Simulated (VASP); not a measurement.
Input of a VASP 6.6.1 run:

The input INCAR:

```
SYSTEM = TaN
  PREC = Accurate
  ENCUT = 600
  EDIFF = 1E-7
  ISMEAR = -1
  SIGMA = 0.15
  LREAL = .FALSE.
  LASPH = .TRUE.
  NELM = 120
  ALGO = Normal
  ISIF = 3
  LWAVE = .FALSE.
  LCHARG = .FALSE.
  IBRION = 2
  NSW = 80
  EDIFFG = -0.001
  PSTRESS = 200.0
  GGA_COMPAT = .FALSE.
  NELMIN = 4
```

File KPOINTS:

```
Automatic mesh
0
G
  16 16 16
  0 0 0
```

The input POSCAR:

```
TaN
1.0
    0.0000000000      2.1747153530      2.1747153530
    2.1747153530      0.0000000000      2.1747153530
    2.1747153530      2.1747153530      0.0000000000
Ta N
1 1
Direct
    0.5000000000      0.5000000000      0.5000000000
    0.0000000000      0.0000000000      0.0000000000
```

Potentials or basis: VASP PAW LDA potentials, release 64 (Ta_pv, N).

Run with:

```console
$ cat potpaw_LDA.64/Ta_pv/POTCAR potpaw_LDA.64/N/POTCAR > POTCAR
$ mpirun -np 1 vasp_std > vasp.out
```

Estimate the relaxed cell.

a = 3.032 Å, b = 3.032 Å, c = 3.032 Å, α = 60.00°, β = 60.00°, γ = 60.00°.

What does it give for the band gap on the k mesh?

Zero (bands 8 and 9 overlap by 4.48 eV).

Estimate the space group after relaxing (to 0.1 Å).

Fm-3m (No. 225).

The path:
| step | energy change (eV) | largest force (eV/Å) | pressure (GPa) | volume (Å³) |
| --- | --- | --- | --- | --- |
| 1 | 0.0000 | 0.0000 | 2.01 | 20.57 |
| 2 | 0.8746 | 0.0000 | 97.92 | 17.32 |
| 3 | 0.0519 | 0.0000 | 18.97 | 19.75 |
| 4 | 0.0565 | 0.0000 | 19.83 | 19.71 |
| 5 | 0.0586 | 0.0000 | 20.21 | 19.70 |
| 6 | 0.0547 | 0.0000 | 19.50 | 19.73 |
| 7 | 0.0574 | 0.0000 | 19.98 | 19.71 |
| 8 | 0.0575 | 0.0000 | 20.02 | 19.71 |
| 9 | 0.0575 | 0.0000 | 20.01 | 19.71 |

Caveat: the cell is relaxed towards a set pressure, so the run minimises the enthalpy, not the energy; the highest band is partly filled, so the run has too few bands; spin-orbit coupling is left out, which moves the levels of the heavy elements. LDA usually gives volumes a few per cent too small.

The LDA cell relaxation behind this (2 atoms in its input) needed 5.5 min of wall time on one MPI rank of Intel Xeon 8481C. The host was shared with other jobs, which can slow a run.
